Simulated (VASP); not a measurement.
Runs of VASP 6.6.1 on TaO2. The structure is that of space group P4_2/mnm (No. 136), or close to it. The cells are those of the table. 

```csv
cell,gap on the mesh (eV),pressure (GPa),largest force (eV/Å)
"a = 5.065, b = 5.065, c = 2.595 Å, 6 atoms",none,13.2,1.22
"a = 4.931, b = 4.931, c = 2.738 Å, 6 atoms",none,(a),0.60
"a = 4.863, b = 4.863, c = 3.046 Å, 6 atoms",none,-11.7,0.90
"a = 5.131, b = 5.131, c = 2.736 Å, 6 atoms",none,-11.3,0.32
"a = 4.674, b = 4.674, c = 3.047 Å, 6 atoms",none,12.1,1.88
"a = 4.799, b = 4.799, c = 3.129 Å, 6 atoms",none,(b),1.37
"a = 4.998, b = 4.998, c = 2.665 Å, 6 atoms",none,11.6,0.96
```

Alike in all rows: task single point; level LDA; potentials or basis VASP PAW LDA potentials, release 64 (Ta_pv, O); no spin polarisation; k mesh 10 × 10 × 16; cutoff (eV) 600; smearing gaussian 0.15 eV.

Q: Fill in the values left out.

A: (a) 10.5; (b) -10.6.

Caveats: spin-orbit coupling is left out, which moves the levels of the heavy elements; forces of over 1 eV/Å act on the atoms, so gaps and moduli don't describe the material at rest (at least some runs); the stress differs along the axes, from -3 to 46 GPa (at least some runs); the stress differs along the axes, from 6 to 20 GPa (at least some runs); the stress differs along the axes, from -24 to -5 GPa (at least some runs); the stress differs along the axes, from -20 to 6 GPa (at least some runs); the stress differs along the axes, from -11 to 23 GPa (at least some runs).

A k mesh can miss the band edges, and the runs leave out spin-orbit coupling on Ta.

A gap of «none» marks levels without a gap at the run's occupations.

Timing: 7 timed runs behind this (LDA single point; inputs of 6 atoms) took 5.9 to 12 min of wall time each (median 8.1 min), on one MPI rank of virtual AMD Turin. Launch command: `mpirun -np 1 vasp_std > vasp.out`. The hosts were shared with other jobs, which can slow a run.
